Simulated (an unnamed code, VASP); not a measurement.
# MgSi3N2 in VASP and in the unnamed code

```
Mg Si N
1.0
     5.19732    0.00000    0.00000
    -2.59866    4.50101    0.00000
     0.00000    0.00000    4.25634
Mg Si N
1 3 2
Direct
  0.00000 0.00000 0.69511
  0.50000 0.50000 0.39525
  0.50000 0.00000 0.39525
  0.00000 0.50000 0.39525
  0.66667 0.33333 0.15638
  0.33333 0.66667 0.15638
```

Change from the starting cell: species swapped into the ErCo3Ge2 type (P6mm, No. 183).

Alike in both runs: functional PBE; k mesh 6 × 6 × 6; occupations gaussian, width 0.1 eV; no spin polarisation.

The unnamed code relaxed the structure, and its values are those at the end. VASP's run is a single point on that final structure, the one shown.

|  | VASP | unnamed code |
| --- | --- | --- |
| version | VASP 6.6.1 | unnamed code |
| potentials or method | VASP PAW PBE potentials, release 64 (Mg, Si, N) | scalar-relativistic, plane waves, PAW |
| plane-wave cutoff (eV) | 520 | 420 |
| valence electrons in the cell | 24 | 32 |

The unnamed code gave:

* gap on the k mesh at the Fermi level (eV): none
* pressure (GPa): 0.0
* rms of the force components (eV/Å): 0.003

Problem. Estimate VASP's values.

Solution. gap on the k mesh at the Fermi level (eV): none; pressure (GPa): 0.0; rms of the force components (eV/Å): 0.005.

A gap of «none» marks a metal or a gap that the smearing closes. With one functional, cell and mesh, what is left measures potentials, basis and numerics. VASP's potentials hold 24 valence electrons a cell and the unnamed code's 32, so a difference there can come from the potentials and not from the codes.

Cost of the runs:

- unnamed code: 192 s of wall time on 1 thread of an AMD EPYC (Zen 3), started by `dft run input.yaml --threads 1 --pin off --max-ram 2560MiB --backend cpu --events-out ev --progress --plain --runs-dir out`.

Each run was timed once on a host shared with other jobs, which can slow it. The unnamed code's time covers its whole relaxation, of 21 steps. The unnamed code was a development build.
